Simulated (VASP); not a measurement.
# CuO (Cc) in VASP: further runs, part 2 of 2

VASP 6.6.1. The steps go on from the part before.

### Step 3. Single point, PBE

Contents of INCAR:

```
SYSTEM = CuO
PREC = Accurate
ENCUT = 520
EDIFF = 1E-6
ISMEAR = -1
SIGMA = 0.05
LREAL = .FALSE.
LASPH = .TRUE.
NELM = 60
ALGO = Normal
ISIF = 2
LWAVE = .FALSE.
LCHARG = .TRUE.
GGA = PE
LELF = .TRUE.
LVHAR = .TRUE.
NBANDS = 25
```

Contents of KPOINTS:

```
regular mesh
0
G
  16 16 8
  0 0 0
```

Contents of POSCAR:

```
CuO
1.0
    2.3446500000     -1.7134000000      0.0000000000
    2.3446500000      1.7134000000      0.0000000000
   -0.8605500000      0.0000000000      5.0594400000
Cu O
2 2
Direct
    0.0032000000      0.4968000000      0.0000000000
    0.4968000000      0.0032000000      0.5000000000
    0.5714000000      0.4056000000      0.2537000000
    0.4056000000      0.5714000000      0.7537000000
```

Potentials or basis: VASP PAW PBE potentials, release 64 (Cu, O).

On the command line:

```
$ cat potpaw_PBE.64/Cu/POTCAR potpaw_PBE.64/O/POTCAR > POTCAR
$ mpirun -np 1 vasp_std > vasp.out
```

OUTCAR:

```text
SYSTEM = CuO
   PREC = Accurate
   ENCUT = 520
   EDIFF = 1E-6
   ISMEAR = -1
   LREAL = .FALSE.
   LASPH = .TRUE.
   NELM = 60
   ISIF = 2
   GGA = PE

 ion  position               nearest neighbor table
   1  0.003  0.497  0.000-   4 1.91   3 1.93   4 1.98   3 2.02
   2  0.497  0.003  0.500-   3 1.91   4 1.93   3 1.98   4 2.02
   3  0.571  0.406  0.254-   2 1.91   1 1.93   2 1.98   1 2.02
   4  0.406  0.571  0.754-   1 1.91   2 1.93   1 1.98   2 2.02

  LATTYP: Found a base centered monoclinic cell.
 ALAT       =     4.6893000000
 B/A-ratio  =     0.7307700510
 C/A-ratio  =     1.0944283424
 COS(beta)  =    -0.1676798048

  Lattice vectors:

 A1 = (   2.3446500000,  -1.7134000000,   0.0000000000)
 A2 = (   2.3446500000,   1.7134000000,   0.0000000000)
 A3 = (  -0.8605500000,   0.0000000000,   5.0594400000)

Analysis of symmetry for initial positions (statically):
=====================================================================
 Subroutine PRICEL returns:
 Original cell was already a primitive cell.

 Routine SETGRP: Setting up the symmetry group for a
 base centered monoclinic supercell.

 Subroutine GETGRP returns: Found  2 space group operations
 (whereof  1 operations were pure point group operations)
 out of a pool of  4 trial point group operations.

The static configuration has the point symmetry C_1 .
 The point group associated with its full space group is C_1h.

Analysis of symmetry for dynamics (positions and initial velocities):
=====================================================================
 Subroutine PRICEL returns:
 Original cell was already a primitive cell.

 Routine SETGRP: Setting up the symmetry group for a
 base centered monoclinic supercell.

 Subroutine GETGRP returns: Found  2 space group operations
 (whereof  1 operations were pure point group operations)
 out of a pool of  4 trial point group operations.

The dynamic configuration has the point symmetry C_1 .
 The point group associated with its full space group is C_1h.

 Subroutine INISYM returns: Found  2 space group operations
 (whereof  1 operations are pure point group operations),
 and found     1 'primitive' translations

----------------------------------------------------------------------------------------

                                     Primitive cell

  volume of cell :      40.6508

  direct lattice vectors                    reciprocal lattice vectors
     2.344650000 -1.713400000  0.000000000     0.213251445 -0.291817439  0.036271510
     2.344650000  1.713400000  0.000000000     0.213251445  0.291817439  0.036271510
    -0.860550000  0.000000000  5.059440000     0.000000000  0.000000000  0.197650333

  length of vectors
     2.903984019  2.903984019  5.132102826     0.363248151  0.363248151  0.197650333

  position of ions in fractional coordinates (direct lattice)
     0.003200000  0.496800000  0.000000000
     0.496800000  0.003200000  0.500000000
     0.571400000  0.405600000  0.253700000
     0.405600000  0.571400000  0.753700000

  ion indices of the primitive-cell ions
   primitive index   ion index
                 1           1
                 2           2
                 3           3
                 4           4

[... 25 lines left out ...]

 Following reciprocal coordinates:
            Coordinates               Weight
  0.000000  0.000000  0.000000      1.000000
  0.062500  0.000000  0.000000      4.000000
  0.125000  0.000000  0.000000      4.000000
  0.187500  0.000000 -0.000000      4.000000
  0.250000  0.000000  0.000000      4.000000
  0.312500  0.000000  0.000000      4.000000
[... 16 lines left out ...]
 -0.125000  0.062500  0.000000      4.000000
 -0.062500  0.062500  0.000000      2.000000
 [... further k-points ...]
   k-points           NKPTS =    554   k-points in BZ     NKDIM =    554   number of bands    NBANDS=     25
   number of dos      NEDOS =    301   number of ions     NIONS =      4
   total plane-waves  NPLWV =  23040
   dimension x,y,z NGX =    24 NGY =   24 NGZ =   40
   dimension x,y,z NGXF=    48 NGYF=   48 NGZF=   80
   ions per type =               2   2
   NGX,Y,Z   is equivalent  to a cutoff of  13.74, 13.74, 12.96 a.u.
   NGXF,Y,Z  is equivalent  to a cutoff of  27.48, 27.48, 25.91 a.u.
 SYSTEM =  CuO
   PREC   = accura    normal or accurate (medium, high low for compatibility)
   ISTART =      0    job   : 0-new  1-cont  2-samecut
   ICHARG =      2    charge: 1-file 2-atom 10-const
   ISPIN  =      1    spin polarized calculation?
   LNONCOLLINEAR =      F non collinear calculations
   LSORBIT =      F    spin-orbit coupling
   LASPH  =      T    aspherical Exc in radial PAW
   ENCUT  =  520.0 eV  38.22 Ry    6.18 a.u.   5.40  5.40  9.54*2*pi/ulx,y,z
   NELM   =     60;   NELMIN=  2; NELMDL= -5     # of ELM steps
   EDIFF  = 0.1E-05   stopping-criterion for ELM
   LREAL  =      F    real-space projection
   EDIFFG = 0.1E-04   stopping-criterion for IOM
   NSW    =      0    number of steps for IOM
   IBRION =     -1    ionic relax: 0-MD 1-quasi-New 2-CG
   NFREE  =      0    steps in history (QN), initial steepest desc. (CG)
   ISIF   =      2    stress and relaxation
   ISYM   =      2    0-nonsym 1-usesym 2-fastsym
   POTIM  = 0.5000    time-step for ionic-motion
   TEBEG  =    0.0;   TEEND  =   0.0 temperature during run
   PSTRESS=    0.0 pullay stress
   NELECT =      34.0000    total number of electrons
   NUPDOWN=      -1.0000    fix difference up-down
   EMIN   =  10.00;   EMAX   =-10.00  energy-range for DOS
   EFERMI =   0.00;   METHOD = LEGACY
   ISMEAR =    -1;   SIGMA  =   0.05  broadening in eV -4-tet -1-fermi 0-gaus
   EFERMI_NEDOS =   21; number of points for ismear=-14 and -15
   IALGO  =     38    algorithm
   IMIX   =      4    mixing-type and parameters
     AMIX     =   0.40;   BMIX     =  1.00
     AMIX_MAG =   1.60;   BMIX_MAG =  1.00
  volume/ion in A,a.u.               =      10.16        68.58
  Fermi-wavevector in a.u.,A,eV,Ry     =   1.542451  2.914810 32.370373  2.379155
  Thomas-Fermi vector in A             =   2.648254
   LORBIT       =      0    0 simple, 1 ext, 2 COOP (PROOUT), +10 PAW based schemes
   GGA     = PE    functional components
   LHFCALC =     F    Hartree Fock is set to
   AEXX    =    0.0000 exact exchange contribution
   IVDW    =     0    specifies the selected vdW correction
   LEPSILON=     F    determine dielectric tensor
   LRPA    =     F    only Hartree local field effects (RPA)
 non-spin polarized calculation
  energy-cutoff  :      520.00
  volume of cell :       40.65
 maximum number of plane-waves:      1129
 NGX is ok and might be reduce to    24

 number of electron      33.9999999 magnetization

 Free energy of the ion-electron system (eV)
  ---------------------------------------------------
  ext. energy  EPLUGINS =         0.00000000
  ---------------------------------------------------
  free energy    TOTEN  =       -19.48959676 eV

  energy without entropy =      -19.47148704  energy(sigma->0) =      -19.48054190

 E-fermi :   5.6828     XC(G=0): -11.8989

 val. band max:        5.6819100900   @ k =   0.2500   0.1875   0.2500
 cond. band min:       5.6906259460   @ k =   0.3750   0.2500   0.5000
 fundamental gap:      0.0087158559
 Fermi energy:         5.6827755815

 k-point     1 :       0.0000    0.0000    0.0000
  band No.  band energies     occupation
      1     -14.2266      2.00000
      2     -12.9130      2.00000
      3      -2.4368      2.00000
      4       0.1486      2.00000
      5       0.5079      2.00000
      6       2.2992      2.00000
[... 661 lines left out ...]
     24      21.1650      0.00000
     25      22.5391      0.00000

 [... further k-points ...]

------------------------ aborting loop because EDIFF is reached ----------------------------------------

  FORCE on cell =-STRESS in cart. coord.  units (eV):
  Direction    XX          YY          ZZ          XY          YZ          ZX
  --------------------------------------------------------------------------------------
  -------------------------------------------------------------------------------------
  Total        1.6126871      1.7846276      1.5058634      0.0000000      0.0000000     -0.4512982
  in kB       63.5611086     70.3378291     59.3508489      0.0000000      0.0000000    -17.7870901
  external PRESSURE =      64.4165955 kB  Pullay stress =       0.0000000 kB

 VOLUME and BASIS-vectors are now :
 -----------------------------------------------------------------------------
  energy-cutoff  :      520.00
  volume of cell :       40.65
      direct lattice vectors                 reciprocal lattice vectors
     2.344650000 -1.713400000  0.000000000     0.213251445 -0.291817439  0.036271510
     2.344650000  1.713400000  0.000000000     0.213251445  0.291817439  0.036271510
    -0.860550000  0.000000000  5.059440000     0.000000000  0.000000000  0.197650333

 POSITION                                       TOTAL-FORCE (eV/Angst)
 -----------------------------------------------------------------------------------
      1.17233      0.84573      0.00000        -0.650990      0.364154      0.254359
      0.74205     -0.84573      2.52972        -0.650990     -0.364154      0.254359
      2.07240     -0.28408      1.28358         0.650990      0.269240     -0.254359
      1.64213      0.28408      3.81330         0.650990     -0.269240     -0.254359
 -----------------------------------------------------------------------------------
    total drift:                               -0.000236      0.000000     -0.000489

  FREE ENERGIE OF THE ION-ELECTRON SYSTEM (eV)
  ---------------------------------------------------
  free  energy   TOTEN  =       -19.4895967561 eV

  energy  without entropy=      -19.4714870446  energy(sigma->0) =      -19.48054190
```

stdout:

```text
POSCAR found type information on POSCAR CuO
 POSCAR found :  2 types and       4 ions
 scaLAPACK will be used
 LDA part: xc-table for (Slater+PW92), standard interpolation
 POSCAR, INCAR and KPOINTS ok, starting setup
 FFT: planning ... GRIDC
 FFT: planning ... GRID_SOFT
 FFT: planning ... GRID
 WAVECAR not read
 entering main loop
```

Run time: 4.9 min. Hardware: 1 thread of AMD EPYC 9R45 (Zen 5), shared host; peak memory 0.51 GiB.

Results:

```yaml
Free_energy: -19.4896 eV
Pressure: 6.4 GPa
Largest_force: 0.788 eV/Å
Band_gap_on_the_k_mesh: zero (bands 17 and 18 overlap by 0.72 eV)
```

Forces on the atoms (eV/Å):
```
Cu  -0.651  0.364  0.254
Cu  -0.651 -0.364  0.254
O    0.651  0.269 -0.254
O    0.651 -0.269 -0.254
```

Stress tensor (GPa, compression positive):
```
 6.36  0.00 -1.78
 0.00  7.03  0.00
-1.78  0.00  5.94
```

Caveat: the cell stands under pressure; semilocal functionals often make such compounds metallic where correlation or magnetic order opens a gap, which also shifts bond lengths. With open d or f shells a metallic result of PBE can be an artefact of self-interaction; +U or a hybrid may open a gap.

### Step 4. Single point, PBE

Contents of INCAR:

```
SYSTEM = CuO
PREC = Accurate ; ENCUT = 520
EDIFF = 1E-7 ; ISMEAR = -1
SIGMA = 0.5 ; LREAL = .FALSE.
LASPH = .TRUE. ; NELM = 80
ALGO = Normal ; ISIF = 2
LWAVE = .FALSE. ; LCHARG = .FALSE.
GGA = PE ; NBANDS = 25
```

Contents of KPOINTS:

```
Automatic mesh
0
G
  16 16 8
  0 0 0
```

POSCAR is that of step 3.

Potentials or basis: VASP PAW PBE potentials, release 64 (Cu, O).

On the command line:

```
$ cat potpaw_PBE.64/Cu/POTCAR potpaw_PBE.64/O/POTCAR > POTCAR
$ mpirun -np 1 vasp_std > vasp.out
```

OUTCAR:

```text
SYSTEM = CuO
   PREC = Accurate
   ENCUT = 520
   EDIFF = 1E-7
   ISMEAR = -1
   LREAL = .FALSE.
   LASPH = .TRUE.
   NELM = 80
   ISIF = 2
   GGA = PE

 ion  position               nearest neighbor table
   1  0.003  0.497  0.000-   4 1.91   3 1.93   4 1.98   3 2.02
   2  0.497  0.003  0.500-   3 1.91   4 1.93   3 1.98   4 2.02
   3  0.571  0.406  0.254-   2 1.91   1 1.93   2 1.98   1 2.02
   4  0.406  0.571  0.754-   1 1.91   2 1.93   1 1.98   2 2.02

  LATTYP: Found a base centered monoclinic cell.
 ALAT       =     4.6893000000
 B/A-ratio  =     0.7307700510
[... 874 lines left out ...]
  --------------------------------------------------------------------------------------
  -------------------------------------------------------------------------------------
  Total        2.4087324      2.2334104      2.7043808      0.0000000      0.0000000     -0.4151287
  in kB       94.9357777     88.0257794    106.5882153      0.0000000      0.0000000    -16.3615375
  external PRESSURE =      96.5165908 kB  Pullay stress =       0.0000000 kB

 VOLUME and BASIS-vectors are now :
 -----------------------------------------------------------------------------
  energy-cutoff  :      520.00
  volume of cell :       40.65
      direct lattice vectors                 reciprocal lattice vectors
     2.344650000 -1.713400000  0.000000000     0.213251445 -0.291817439  0.036271510
     2.344650000  1.713400000  0.000000000     0.213251445  0.291817439  0.036271510
    -0.860550000  0.000000000  5.059440000     0.000000000  0.000000000  0.197650333

 POSITION                                       TOTAL-FORCE (eV/Angst)
 -----------------------------------------------------------------------------------
      1.17233      0.84573      0.00000        -0.650150      0.344089      0.254498
      0.74205     -0.84573      2.52972        -0.650150     -0.344089      0.254498
      2.07240     -0.28408      1.28358         0.650150      0.081591     -0.254498
      1.64213      0.28408      3.81330         0.650150     -0.081591     -0.254498
 -----------------------------------------------------------------------------------
    total drift:                               -0.000156      0.000000     -0.000530

  FREE ENERGIE OF THE ION-ELECTRON SYSTEM (eV)
  ---------------------------------------------------
  free  energy   TOTEN  =       -20.3430332588 eV

  energy  without entropy=      -18.6637296782  energy(sigma->0) =      -19.50338147
```

Wall time 5.5 min (1 thread of AMD EPYC 9R45 (Zen 5), shared host); peak memory 0.51 GiB.

What came out:

```
Free energy            : -20.3430 eV
Pressure               : 9.7 GPa
Largest force          : 0.778 eV/Å
Band gap on the k mesh : zero (bands 17 and 18 overlap by 0.75 eV)
```

Forces in eV/Å, atoms in the order of the input:
```
Cu  -0.650  0.344  0.254
Cu  -0.650 -0.344  0.254
O    0.650  0.082 -0.254
O    0.650 -0.082 -0.254
```

Caveat: the cell stands under pressure; so wide a smearing shifts energies and pressures; semilocal functionals often make such compounds metallic where correlation or magnetic order opens a gap, which also shifts bond lengths.

### Step 5. Overview

```csv
smearing,gap on the mesh (eV),pressure (GPa),largest force (eV/Å)
fermi-dirac 0.02 eV,none,6.4,0.79
fermi-dirac 0.05 eV,none,6.4,0.79
fermi-dirac 0.5 eV,none,9.7,0.78
```

Alike in all rows: task single point; level PBE; potentials or basis VASP PAW PBE potentials, release 64 (Cu, O); no spin polarisation; cell as given; k mesh 16 × 16 × 8; cutoff (eV) 520.

Caveats: the cell stands under pressure; semilocal functionals often make such compounds metallic where correlation or magnetic order opens a gap, which also shifts bond lengths; so wide a smearing shifts energies and pressures (at least some runs).

Absolute energies hang on the potentials; compare differences alone.
